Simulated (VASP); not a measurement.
# MnO (Fm-3m) in VASP: further runs

MnO is run at these levels: LDA+U; tasks: single point.

Everything below comes from runs of VASP 6.6.1. Logs are shortened: lines on timing, memory, paths and dates and some standing lists are left out, and cuts for length are marked.

**1. The cell of the first run**

The structure is cubic, space group Fm-3m (No. 225). Conventional cell: a = 4.444 Å, b = 4.444 Å, c = 4.444 Å, α = 90.00°, β = 90.00°, γ = 90.00°. Mn (site symmetry m-3m) has 6 O at 2.22 Å within 2.9 Å. O (site symmetry m-3m) has 6 Mn at 2.22 Å within 2.9 Å.

**2. Single point, LDA+U, collinear spin**

Contents of INCAR:

```
ALGO = Normal ; EDIFF = 1E-6
ENCUT = 600 ; GGA = CA
GGA_COMPAT = False ; ISIF = 2
ISMEAR = 0 ; ISPIN = 2
LASPH = True ; LCHARG = False
LDAU = True ; LDAUJ = 0 0
LDAUL = 2 -1 ; LDAUPRINT = 1
LDAUTYPE = 2 ; LDAUU = 6 0
LMAXMIX = 4 ; LORBIT = 11
LREAL = False ; LWAVE = False
MAGMOM = 3.96 -0.22 ; NBANDS = 20
NELM = 200 ; NUPDOWN = 3.75
PREC = Accurate ; SIGMA = 0.05
```

Contents of KPOINTS:

```
k-points
0
Gamma
  7 7 7
```

Contents of POSCAR:

```
MnO
1.0
    0.0000000000      2.2220003300      2.2220003300
    2.2220003300      0.0000000000      2.2220003300
    2.2220003300      2.2220003300      0.0000000000
Mn O
1 1
Direct
    0.0000000000      0.0000000000      0.0000000000
    0.5000000000      0.5000000000      0.5000000000
```

Potentials or basis: VASP PAW LDA potentials, release 64 (Mn_pv, O).

The run is started by

```bash
> cat potpaw_LDA.64/Mn_pv/POTCAR potpaw_LDA.64/O/POTCAR > POTCAR
> mpirun -np 1 vasp_std > vasp.out
```

OUTCAR:

```text
EDIFF = 1E-6
   ENCUT = 600
   GGA = CA
   ISIF = 2
   ISMEAR = 0
   ISPIN = 2
   LASPH = True
   LORBIT = 11
   LREAL = False
   NELM = 200
   NUPDOWN = 3.75
   PREC = Accurate

 ion  position               nearest neighbor table
   1  0.000  0.000  0.000-   2 2.22   2 2.22   2 2.22   2 2.22   2 2.22   2 2.22
   2  0.500  0.500  0.500-   1 2.22   1 2.22   1 2.22   1 2.22   1 2.22   1 2.22

  LATTYP: Found a face centered cubic cell.
 ALAT       =     4.4440006600

  Lattice vectors:

 A1 = (   0.0000000000,   2.2220003300,   2.2220003300)
 A2 = (   2.2220003300,   0.0000000000,   2.2220003300)
 A3 = (   2.2220003300,   2.2220003300,   0.0000000000)

Analysis of symmetry for initial positions (statically):
=====================================================================
 Subroutine PRICEL returns:
 Original cell was already a primitive cell.

 Routine SETGRP: Setting up the symmetry group for a
 face centered cubic supercell.

 Subroutine GETGRP returns: Found 48 space group operations
 (whereof 48 operations were pure point group operations)
 out of a pool of 48 trial point group operations.

The static configuration has the point symmetry O_h .

Analysis of symmetry for dynamics (positions and initial velocities):
=====================================================================
 Subroutine PRICEL returns:
 Original cell was already a primitive cell.

 Routine SETGRP: Setting up the symmetry group for a
 face centered cubic supercell.

 Subroutine GETGRP returns: Found 48 space group operations
 (whereof 48 operations were pure point group operations)
 out of a pool of 48 trial point group operations.

The dynamic configuration has the point symmetry O_h .

Analysis of structural, dynamic, and magnetic symmetry:
=====================================================================
 Subroutine PRICEL returns:
 Original cell was already a primitive cell.

 Routine SETGRP: Setting up the symmetry group for a
 face centered cubic supercell.

 Subroutine GETGRP returns: Found 48 space group operations
 (whereof 48 operations were pure point group operations)
 out of a pool of 48 trial point group operations.

The overall configuration has the point symmetry O_h .

 Subroutine INISYM returns: Found 48 space group operations
 (whereof 48 operations are pure point group operations),
 and found     1 'primitive' translations

----------------------------------------------------------------------------------------

                                     Primitive cell

  volume of cell :      21.9413

  direct lattice vectors                    reciprocal lattice vectors
     0.000000000  2.222000330  2.222000330    -0.225022469  0.225022469  0.225022469
     2.222000330  0.000000000  2.222000330     0.225022469 -0.225022469  0.225022469
     2.222000330  2.222000330  0.000000000     0.225022469  0.225022469 -0.225022469

  length of vectors
     3.142383002  3.142383002  3.142383002     0.389750349  0.389750349  0.389750349

  position of ions in fractional coordinates (direct lattice)
     0.000000000  0.000000000  0.000000000
     0.500000000  0.500000000  0.500000000

  ion indices of the primitive-cell ions
   primitive index   ion index
                 1           1
                 2           2

----------------------------------------------------------------------------------------

 KPOINTS: k-points

Automatic generation of k-mesh.
 Grid dimensions read from file:
 generate k-points for:    7    7    7

 Generating k-lattice:

[... 64 lines left out ...]
   POTIM  = 0.5000    time-step for ionic-motion
   TEBEG  =    0.0;   TEEND  =   0.0 temperature during run
   PSTRESS=    0.0 pullay stress
   NELECT =      19.0000    total number of electrons
   NUPDOWN=       3.7500    fix difference up-down
   EMIN   =  10.00;   EMAX   =-10.00  energy-range for DOS
   EFERMI =   0.00;   METHOD = LEGACY
   ISMEAR =     0;   SIGMA  =   0.05  broadening in eV -4-tet -1-fermi 0-gaus
   EFERMI_NEDOS =   21; number of points for ismear=-14 and -15
   IALGO  =     38    algorithm
   IMIX   =      4    mixing-type and parameters
     AMIX     =   0.40;   BMIX     =  1.00
     AMIX_MAG =   1.60;   BMIX_MAG =  1.00
  volume/ion in A,a.u.               =      10.97        74.03
  Fermi-wavevector in a.u.,A,eV,Ry     =   1.560409  2.948746 33.128523  2.434878
  Thomas-Fermi vector in A             =   2.663626
   LORBIT       =     11    0 simple, 1 ext, 2 COOP (PROOUT), +10 PAW based schemes
 LDA+U is selected, type is set to LDAUTYPE =  2
   angular momentum for each species LDAUL =     2   -1
   U (eV)           for each species LDAUU =   6.0  0.0
   J (eV)           for each species LDAUJ =   0.0  0.0
   GGA     = CA    functional components
   LHFCALC =     F    Hartree Fock is set to
   AEXX    =    0.0000 exact exchange contribution
   IVDW    =     0    specifies the selected vdW correction
   LEPSILON=     F    determine dielectric tensor
   LRPA    =     F    only Hartree local field effects (RPA)
 spin polarized calculation
 Gauss-broadening in eV      SIGMA  =   0.05
  energy-cutoff  :      600.00
  volume of cell :       21.94
 maximum number of plane-waves:       748
 NGX is ok and might be reduce to    28

atom =   1  type =  1  l = 2

 onsite density matrix

spin component  1

  0.9410 -0.0000  0.0000  0.0000  0.0000
 -0.0000  0.9410  0.0000  0.0000  0.0000
  0.0000  0.0000  0.8158 -0.0000 -0.0000
  0.0000  0.0000 -0.0000  0.9410 -0.0000
  0.0000  0.0000 -0.0000 -0.0000  0.8158

spin component  2

  0.1545 -0.0000  0.0000  0.0000  0.0000
 -0.0000  0.1545  0.0000  0.0000 -0.0000
  0.0000  0.0000  0.0637 -0.0000 -0.0000
  0.0000  0.0000 -0.0000  0.1545 -0.0000
  0.0000 -0.0000 -0.0000 -0.0000  0.0637

 occupancies and eigenvectors

  o =  0.0637  v =  0.0000  0.0000  0.0000  0.0000  0.0000  0.0000  0.0000 -0.0108 -0.0000 -0.9999      0.0000  0.0000  0.0000  0.0000  0.0000  0.0000  0.0000  0.0000  0.0000  0.0000
  o =  0.0637  v =  0.0000  0.0000  0.0000  0.0000  0.0000  0.0000 -0.0000  0.9999 -0.0000 -0.0108      0.0000  0.0000  0.0000  0.0000  0.0000  0.0000  0.0000  0.0000  0.0000  0.0000
  o =  0.1545  v =  0.0000  0.0000  0.0000  0.0000  0.0000  1.0000  0.0000  0.0000  0.0000  0.0000      0.0000  0.0000  0.0000  0.0000  0.0000  0.0000  0.0000  0.0000  0.0000  0.0000
  o =  0.1545  v =  0.0000  0.0000  0.0000  0.0000  0.0000  0.0000  0.9995  0.0000 -0.0302 -0.0000      0.0000  0.0000  0.0000  0.0000  0.0000  0.0000  0.0000  0.0000  0.0000  0.0000
  o =  0.1545  v =  0.0000  0.0000  0.0000  0.0000  0.0000  0.0000  0.0302  0.0000  0.9995 -0.0000      0.0000  0.0000  0.0000  0.0000  0.0000  0.0000  0.0000  0.0000  0.0000  0.0000
  o =  0.8158  v =  0.0000 -0.0000 -0.9997  0.0000 -0.0231  0.0000  0.0000  0.0000  0.0000  0.0000      0.0000  0.0000  0.0000  0.0000  0.0000  0.0000  0.0000  0.0000  0.0000  0.0000
  o =  0.8158  v =  0.0000 -0.0000 -0.0231 -0.0000  0.9997  0.0000  0.0000  0.0000  0.0000  0.0000      0.0000  0.0000  0.0000  0.0000  0.0000  0.0000  0.0000  0.0000  0.0000  0.0000
  o =  0.9410  v =  0.0000  0.9945 -0.0000  0.1047  0.0000  0.0000  0.0000  0.0000  0.0000  0.0000      0.0000  0.0000  0.0000  0.0000  0.0000  0.0000  0.0000  0.0000  0.0000  0.0000
  o =  0.9410  v =  1.0000  0.0000  0.0000  0.0000  0.0000  0.0000  0.0000  0.0000  0.0000  0.0000      0.0000  0.0000  0.0000  0.0000  0.0000  0.0000  0.0000  0.0000  0.0000  0.0000
  o =  0.9410  v =  0.0000 -0.1047  0.0000  0.9945  0.0000  0.0000  0.0000  0.0000  0.0000  0.0000      0.0000  0.0000  0.0000  0.0000  0.0000  0.0000  0.0000  0.0000  0.0000  0.0000

 number of electron      18.9999997 magnetization       3.7499994

 Free energy of the ion-electron system (eV)
  ---------------------------------------------------
  ext. energy  EPLUGINS =         0.00000000
  ---------------------------------------------------
  free energy    TOTEN  =       -14.06408329 eV

  energy without entropy =      -14.05975894  energy(sigma->0) =      -14.06192112

 E-fermi :   9.2516     XC(G=0): -12.4229

 val. band max:        9.2322671425   @ k =  -0.1429   0.1429   0.0000
 cond. band min:       5.7226061162   @ k =  -0.4286   0.1429   0.0000
 fundamental gap:     -3.5096610263
 Fermi energy:         5.7097667320

 spin component 1

 k-point     1 :       0.0000    0.0000    0.0000
  band No.  band energies     occupation
      1     -42.3836      1.00000
      2     -42.3836      1.00000
      3     -42.3836      1.00000
      4     -12.7513      1.00000
      5       1.9657      1.00000
      6       1.9657      1.00000
[... 436 lines left out ...]
      6       0.3202      1.00000
[... 12 lines left out ...]
     19      32.6236      0.00000
     20      33.6287      0.00000
 Fermi energy:         9.2516462649

 spin component 2

 k-point     1 :       0.0000    0.0000    0.0000
  band No.  band energies     occupation
      1     -38.5515      1.00000
      2     -38.5515      1.00000
      3     -38.5515      1.00000
      4     -12.8635      1.00000
      5       3.2766      1.00000
      6       3.2766      1.00000
[... 449 lines left out ...]
     19      34.2059      0.00000
     20      34.5896      0.00000

------------------------ aborting loop because EDIFF is reached ----------------------------------------

  FORCE on cell =-STRESS in cart. coord.  units (eV):
  Direction    XX          YY          ZZ          XY          YZ          ZX
  --------------------------------------------------------------------------------------
  -------------------------------------------------------------------------------------
  Total       -2.8338279     -2.8338279     -2.8338279      0.0000000      0.0000000      0.0000000
  in kB     -206.9291619   -206.9291619   -206.9291619      0.0000000      0.0000000      0.0000000
  external PRESSURE =    -206.9291619 kB  Pullay stress =       0.0000000 kB

 VOLUME and BASIS-vectors are now :
 -----------------------------------------------------------------------------
  energy-cutoff  :      600.00
  volume of cell :       21.94
      direct lattice vectors                 reciprocal lattice vectors
     0.000000000  2.222000330  2.222000330    -0.225022469  0.225022469  0.225022469
     2.222000330  0.000000000  2.222000330     0.225022469 -0.225022469  0.225022469
     2.222000330  2.222000330  0.000000000     0.225022469  0.225022469 -0.225022469

 POSITION                                       TOTAL-FORCE (eV/Angst)
 -----------------------------------------------------------------------------------
      0.00000      0.00000      0.00000        -0.000000      0.000000      0.000000
      2.22200      2.22200      2.22200         0.000000      0.000000     -0.000000
 -----------------------------------------------------------------------------------
    total drift:                                0.000000      0.000000      0.000000

  FREE ENERGIE OF THE ION-ELECTRON SYSTEM (eV)
  ---------------------------------------------------
  free  energy   TOTEN  =       -14.0640832930 eV

  energy  without entropy=      -14.0597589397  energy(sigma->0) =      -14.06192112

 total charge

# of ion       s       p       d       tot
------------------------------------------
    1        0.212   6.170   5.023  11.405
    2        1.554   3.352   0.000   4.906
--------------------------------------------------
tot          1.766   9.522   5.023  16.311

 magnetization (x)

# of ion       s       p       d       tot
------------------------------------------
    1        0.014   0.012   3.856   3.883
    2        0.005  -0.165   0.000  -0.160
--------------------------------------------------
tot          0.019  -0.153   3.856   3.723
```

It took 26 s on 1 thread of Intel Xeon (Emerald Rapids), shared host; peak memory 0.16 GiB.

What came out:

```yaml
Free_energy: -14.0641 eV
Pressure: -20.7 GPa
Net_moment: 3.75 μB per cell
Site_moments: Mn +3.88; O -0.16 μB
Valence_electrons_inside_the_program's_atomic_spheres: Mn 11.40; O 4.91
```

Eigenvalues of the final occupation matrices:
```csv
site,spin,trace,eigenvalues
site 1 d,1,4.45,0.82 0.82 0.94 0.94 0.94
site 1 d,2,0.59,0.06 0.06 0.15 0.15 0.15
```

Caveat: the cell stands under tension; the total moment is fixed, so each spin has its own Fermi level and the state may be an excited one; a cell with one magnetic atom can't hold antiferromagnetic order, which such compounds often take.

**3. Single point, LDA+U, collinear spin, ferromagnetic start**

Contents of INCAR:

```
SYSTEM = MnO
PREC = Accurate
ENCUT = 600
EDIFF = 1E-6
ISMEAR = 0
SIGMA = 0.05
LREAL = .False.
LASPH = .True.
NELM = 200
ALGO = Normal
ISIF = 2
LWAVE = .False.
LCHARG = .False.
ISPIN = 2
MAGMOM = 5 0
LORBIT = 11
LMAXMIX = 4
LDAU = .True.
LDAUTYPE = 2
LDAUL = 2 -1
LDAUU = 6 0
LDAUJ = 0 0
LDAUPRINT = 1
GGA = CA
NBANDS = 20
GGA_COMPAT = .False.
```

Contents of KPOINTS:

```
regular mesh
0
Gamma
  7 7 7
  0 0 0
```

POSCAR is that of step 2.

Potentials or basis: VASP PAW LDA potentials, release 64 (Mn_pv, O).

The run is started by

```bash
> cat potpaw_LDA.64/Mn_pv/POTCAR potpaw_LDA.64/O/POTCAR > POTCAR
> mpirun -np 1 vasp_std > vasp.out
```

It took 18 s on 1 thread of Intel Xeon 8481C, shared host; peak memory 0.16 GiB.

It converged, with:

```yaml
Free_energy: -16.1010 eV
Pressure: -4.0 GPa
Band_gap_on_the_k_mesh: 0.72 eV (least direct gap 2.73 eV)
Net_moment: 5.00 μB per cell
Site_moments: Mn +4.65; O +0.13 μB
Valence_electrons_inside_the_program's_atomic_spheres: Mn 11.37; O 4.98
```

Levels at points of the mesh, in eV from the valence-band top:
Spin up:
```tsv
k point	band 8	band 9	band 10	band 11	band 12	band 13	band 14	band 15	band 16	band 17
(0.00, 0.00, 0.00)	-4.28	-4.28	-2.37	-2.37	-2.37	0.72	14.93	16.24	16.24	16.24
```
Spin down:
```csv
k point,band 5,band 6,band 7,band 8,band 9,band 10
"(0.00, 0.00, 0.00)",-2.02,-2.02,-2.02,1.80,4.08,4.08
```

Eigenvalues of the final occupation matrices:
```
    site  spin  trace               eigenvalues
site 1 d     1   4.80  0.94 0.94 0.94 0.98 0.98
site 1 d     2   0.19  0.02 0.02 0.02 0.07 0.07
```

Caveat: the cell stands under tension; an odd mesh through Γ misses points on the zone boundary, where band edges can lie; a cell with one magnetic atom can't hold antiferromagnetic order, which such compounds often take. The state reached can hang on the start; a lower one may exist.

**4. Single point, LDA+U, collinear spin, ferromagnetic start**

Contents of INCAR:

```
SYSTEM = MnO
  PREC = Accurate
  ENCUT = 600
  EDIFF = 1E-6
  ISMEAR = 0
  SIGMA = 0.05
  LREAL = .FALSE.
  LASPH = .TRUE.
  NELM = 200
  ALGO = Normal
  ISIF = 2
  LWAVE = .FALSE.
  LCHARG = .FALSE.
  ISPIN = 2
  MAGMOM = 1.25 0
  LORBIT = 11
  NUPDOWN = 1.25
  LMAXMIX = 4
  LDAU = .TRUE.
  LDAUTYPE = 2
  LDAUL = 2 -1
  LDAUU = 6 0
  LDAUJ = 0 0
  LDAUPRINT = 1
  NBANDS = 20
  GGA_COMPAT = .FALSE.
```

Contents of KPOINTS:

```
Automatic mesh
0
G
  7 7 7
  0 0 0
```

POSCAR is that of step 3.

The run is started by

```bash
> cat potpaw_LDA.64/Mn_pv/POTCAR potpaw_LDA.64/O/POTCAR > POTCAR
> mpirun -np 1 vasp_std > vasp.out
```

Run time: 26 s. Hardware: 1 thread of Intel Xeon 8481C, shared host; peak memory 0.16 GiB.

It converged, with:

```yaml
Free_energy: -11.5638 eV
Pressure: -38.2 GPa
Net_moment: 1.25 μB per cell
Site_moments: Mn +1.28; O -0.02 μB
Valence_electrons_inside_the_program's_atomic_spheres: Mn 11.38; O 4.92
```

Eigenvalues of the final occupation matrices:
```
    site  spin  trace               eigenvalues
site 1 d     1   3.15  0.17 0.17 0.94 0.94 0.94
site 1 d     2   1.88  0.09 0.09 0.57 0.57 0.57
```

Caveat: the cell stands under tension; the total moment is fixed, so each spin has its own Fermi level and the state may be an excited one; a cell with one magnetic atom can't hold antiferromagnetic order, which such compounds often take.

**5. Summary**

| spin | fixed moment (μB) | pressure (GPa) | moment (μB) |
| --- | --- | --- | --- |
| collinear | 3.75 | -20.7 | 3.75 |
| collinear, ferromagnetic start | - | -4.0 | 5.00 |
| collinear, ferromagnetic start | 1.25 | -38.2 | 1.25 |

Alike in all rows: task single point; level LDA+U; potentials or basis VASP PAW LDA potentials, release 64 (Mn_pv, O); Mn d U = 6.0 eV; cell as given; k mesh 7 × 7 × 7; cutoff (eV) 600; smearing gaussian 0.05 eV.

Caveats: the cell stands under tension; a cell with one magnetic atom can't hold antiferromagnetic order, which such compounds often take; the total moment is fixed, so each spin has its own Fermi level and the state may be an excited one (at least some runs); an odd mesh through Γ misses points on the zone boundary, where band edges can lie (at least some runs).

Total energies depend on the potentials used, so only differences within one code and one set of settings carry meaning.
